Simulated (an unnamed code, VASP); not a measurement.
**Two plane-wave programs on MgVFeP4O14**

```xyz
21
Lattice="5.1086 0.0000 0.0000 1.8344 6.6545 0.0000 0.2887 -0.0493 8.4859" Properties=species:S:1:pos:R:3 pbc="T T T"
Mg    5.6583    3.4859    6.9850
V     5.5198    4.8733    4.1615
Fe    1.8040    1.7270    0.2639
P     4.2684    3.3897    1.5978
P     4.1316    0.6557    6.5201
P     3.0449    5.9246    2.3394
P     2.9724    3.1290    5.8005
O     1.6789    5.4238    2.7933
O     6.1790    5.9977    5.7820
O     5.3565    3.2258    0.4982
O     4.8465    3.3863    2.9968
O     4.2300    4.0159    5.6785
O     4.0661    6.0787    3.4611
O     3.6328    4.8374    1.2720
O     3.3683    1.6314    5.4308
O     3.1505    0.4421    7.6879
O     3.1469    2.3659    1.4632
O     2.5414    3.1473    7.3009
O     1.7563    3.5111    4.9934
O     0.9999    0.5133    1.4745
O     5.3896    1.4284    6.9230
```

Alike in both runs: task electric field gradients; functional PBE; k mesh 4 × 3 × 3; occupations fermi-dirac, width 0.02 eV; collinear spin.

|  | VASP | unnamed code |
| --- | --- | --- |
| version | VASP 6.6.1 | unnamed code |
| potentials or method | VASP PAW PBE potentials, release 64 (Mg, V_sv, Fe, P, O) | plane-wave PAW, scalar-relativistic |
| plane-wave cutoff (eV) | 520 | 420 |
| valence electrons in the cell | 127 | 143 |

```tsv
	VASP	unnamed code	unnamed code less VASP
pressure (GPa)	-0.7	-0.3	+0.44
traceless stress, the component that is largest in VASP (GPa)	-0.25	-0.20	+0.041
rms of the force components (eV/Å)	0.316	0.312	-0.0038
net moment per atom (μB)	0.32	0.14	-0.172
size of the moment on the site where the two differ most (μB)	1.72	1.40	-0.321
size of Vzz on the site where it differs most (V/Å²)	67.8	77.6	+9.78
```

The net moments are unlike, so the other rows may belong to different states. Site moments also hang on the region over which each program counts them. Atom by atom the forces differ by 0.052 eV/Å (rms over components). VASP's potentials hold 127 valence electrons a cell and the unnamed code's 143, so a difference there can come from the potentials and not from the codes. The unnamed code's warnings: seeded moment not kept.

Run times:

|  | VASP | unnamed code |
| --- | --- | --- |
| wall time | not given | 7.5 min |
| run on | 4 cores (one MPI rank each) | 2 threads |
| processor | Intel Xeon Platinum 8175M (Skylake/Cascade Lake) | Intel Xeon at 2.5 GHz (Skylake/Cascade Lake) |
| launch command | `mpirun -np 4 vasp_std > vasp.out` | `dft run input.yaml --threads 2 --pin off --max-ram 5120MiB --backend cpu --events-out ev --progress --plain --runs-dir out` |

Each run was timed once on a host shared with other jobs, which can slow it. A run may also have computed things that aren't shown. The unnamed code was a development build. These times show the scale of the cost.
